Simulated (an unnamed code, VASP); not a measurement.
# MoS2: VASP beside the unnamed code

```
S Mo
1.0
     1.56975    2.71890    0.00000
    -3.13951    0.00000    0.00000
     0.00000    0.00000   25.04912
S Mo
2 1
Direct
  0.33333 0.66667 0.58414
  0.33333 0.66667 0.70968
  0.00000 0.00000 0.64784
```

Alike in both runs: task single point; functional PBEsol; dispersion D3(BJ); k mesh 12 × 12 × 1; occupations gaussian, width 0.04 eV; no spin polarisation.

|  | VASP | unnamed code |
| --- | --- | --- |
| version | VASP 6.6.1 | unnamed code |
| potentials or method | VASP PAW PBE potentials, release 64 (S, Mo_sv), cutoff 400 eV | scalar-relativistic, plane waves, PAW |
| valence electrons in the cell | 26 | 26 |

```tsv
	VASP	unnamed code	unnamed code less VASP
gap on the k mesh at the Fermi level (eV)	1.84	1.83	-0.005
least direct gap on the mesh (eV)	1.84	1.83	-0.005
rms of the force components (eV/Å)	0.323	0.324	+0.0010
```

VASP's potentials were made for PBE, not for PBEsol.

How long it took:

|  | VASP | unnamed code |
| --- | --- | --- |
| wall time | not given | 3.8 s |
| run on | 1 core | 2 threads |
| processor | Intel Xeon Platinum 8488C (Sapphire Rapids) | Intel Xeon 6975P-C (Granite Rapids) |
| launch command | `mpirun -np 1 vasp_std > vasp.out` | `dft run input.yaml --threads 2 --pin off --max-ram 5120MiB --backend cpu --events-out ev --progress --plain --runs-dir out` |

Each time is that of a single run on a host shared with other jobs, which can slow it. A time includes anything else that the run computed. The unnamed code was a development build. These times show the scale of the cost.
